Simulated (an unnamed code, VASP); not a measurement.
**One calculation of Ta2B2C3, two programs**

```
Ta B C
1.0
     4.06620   -1.43761   -0.00738
     4.06620    1.43761   -0.00738
    -1.78756    0.00000    6.12612
Ta B C
2 2 3
Cartesian
  3.4227 0.0000 4.5667
  2.9221 0.0000 1.5447
  0.6361 0.0000 0.5878
  5.7087 0.0000 5.5236
  -0.8938 0.0000 3.0631
  1.1264 0.0000 5.1567
  5.2184 0.0000 0.9547
```

Change from the starting cell: species swapped into the Dy2Al3Si2 type (C2/m, No. 12).

Alike in both runs: functional PBE; k mesh 12 × 12 × 6; occupations gaussian, width 0.1 eV; no spin polarisation.

The unnamed code relaxed the structure, and its values are those at the end. VASP's run is a single point on that final structure, the one shown.

|  | VASP | unnamed code |
| --- | --- | --- |
| version | VASP 6.6.1 | unnamed code |
| potentials or method | VASP PAW PBE potentials, release 64 (Ta_pv, B, C) | scalar-relativistic, plane waves, PAW |
| plane-wave cutoff (eV) | 600 | 420 |
| valence electrons in the cell | 40 | 44 |

The unnamed code gave:

| Property | Result |
| --- | --- |
| gap on the k mesh at the Fermi level (eV) | none |
| pressure (GPa) | 0.0 |
| rms of the force components (eV/Å) | 0.002 |

Estimate VASP's values.

gap on the k mesh at the Fermi level (eV): none; pressure (GPa): 0.4; rms of the force components (eV/Å): 0.004.

A gap of «none» marks a metal or a gap that the smearing closes. The functional is the same, so the differences come from potentials, cutoffs and numerics. VASP's potentials hold 40 valence electrons a cell and the unnamed code's 44, so a difference there can come from the potentials and not from the codes.

Neither program's run includes spin-orbit coupling.

Run times:

- unnamed code: 182 s of wall time on 1 thread of an Arm Neoverse V1, started by `dft run input.yaml --threads 1 --pin off --max-ram 2560MiB --backend cpu --events-out ev --progress --plain --runs-dir out`.

Each run was timed once on a host shared with other jobs, which can slow it. The unnamed code's time covers its whole relaxation, of 6 steps. The unnamed code was a development build. These times show the scale of the cost.
